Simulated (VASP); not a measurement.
Write the native input for VASP 6.6.1 that does the following.

```yaml
Task: single point
Functional: PBEsol
Dispersion: D4
Potentials_or_basis: VASP PAW PBE potentials, release 64 (Te, W_sv)
Cutoff: 400 eV
k_mesh: 6 × 6 × 1
Occupations: gaussian, width 0.04 eV
Spin: no spin polarisation
Dipole_correction: yes
Further_INCAR_settings: ALGO = Normal; EDIFF = 1e-06; NBANDS = 64; NELMDL = -8
```

The structure of Te2W lies in POSCAR:

```
Te2W
1.0
    6.9415999727      0.0000000000      0.0000000000
   -3.4707999864      6.0116018773      0.0000000000
    0.0000000000      0.0000000000     23.4900000000
Te W
8 4
Direct
    0.3333330000      0.1666670000      0.3165248765
    0.3322073136      0.6644549600      0.3164932694
    0.8326612627      0.1670128171      0.3163884119
    0.8340307362      0.6679727142      0.3168947899
    0.3348533143      0.1668515720      0.4716974938
    0.3319621064      0.6631403989      0.4714389289
    0.8321001672      0.1664732131      0.4719112916
    0.8352346745      0.6704454408      0.4702456691
    0.1649936653      0.3307495419      0.3940333817
    0.1695166682      0.8343047517      0.3938551589
    0.6671148370      0.3335955939      0.3940006289
    0.6651147424      0.8346416345      0.3937695441
```

The input as run:

INCAR

```
  PREC = Accurate
  ENCUT = 400
  EDIFF = 1E-6
  ISMEAR = 0
  SIGMA = 0.04
  LREAL = False
  LASPH = True
  NELM = 120
  ALGO = Normal
  ISIF = 2
  LWAVE = False
  LCHARG = False
  LDIPOL = True
  IDIPOL = 3
  DIPOL = 0.5 0.5 0.394
  GGA = PS
  IVDW = 13
  NBANDS = 64
  GGA_COMPAT = False
  NELMDL = -8
```

KPOINTS

```
Automatic mesh
0
Gamma
  6 6 1
```

Potentials or basis: VASP PAW PBE potentials, release 64 (Te, W_sv).

The run is started by

```sh
$ cat potpaw_PBE.64/Te/POTCAR potpaw_PBE.64/W_sv/POTCAR > POTCAR
$ mpirun -np 1 vasp_std > vasp.out
```

It gave:

```
Largest force              : 0.233 eV/Å
Band gap on the k mesh     : 1.26 eV
Dispersion energy per atom : -0.231 eV
```

Caveat: the PAW data sets were made with another functional, which shifts forces and pressure a little; spin-orbit coupling is left out, which moves the levels of the heavy elements.

Wall time 67 min on 1 thread of Intel Xeon 8259CL, with other jobs on the host, peak memory 1.1 GiB.
